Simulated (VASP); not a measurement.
ZrS2, 3 atoms in the cell. The cell holds a slab with vacuum, 3 atoms: a = 3.467 Å, b = 3.467 Å, c = 32.000 Å, α = 90.00°, β = 90.00°, γ = 120.00°. 

- Program: VASP 6.6.1
- Task: single point
- Functional: PBE
- Dispersion: D3(BJ)
- Potentials or basis: VASP PAW PBE potentials, release 64 (Zr_sv, S)
- Cutoff: 400 eV
- k mesh: 9 × 9 × 1
- Occupations: gaussian, width 0.02 eV
- Spin: no spin polarisation
- Dipole correction: yes
- Further INCAR settings: ALGO = Normal; EDIFF = 1e-06; NBANDS = 19; NELMDL = -8

Potentials or basis: VASP PAW PBE potentials, release 64 (Zr_sv, S).

Command:

```bash
$ cat potpaw_PBE.64/Zr_sv/POTCAR potpaw_PBE.64/S/POTCAR > POTCAR
$ mpirun -np 1 vasp_std > vasp.out
```

Hardware: 1 thread of Intel(R) Xeon(R) Processor (Emerald Rapids) (shared host).

Q: Estimate the wall time of this run.

A: Run time: 93 s on 1 thread of Intel(R) Xeon(R) Processor (Emerald Rapids) (shared host), peak memory 0.35 GiB. Counts: scf iterations 25, k points 12.
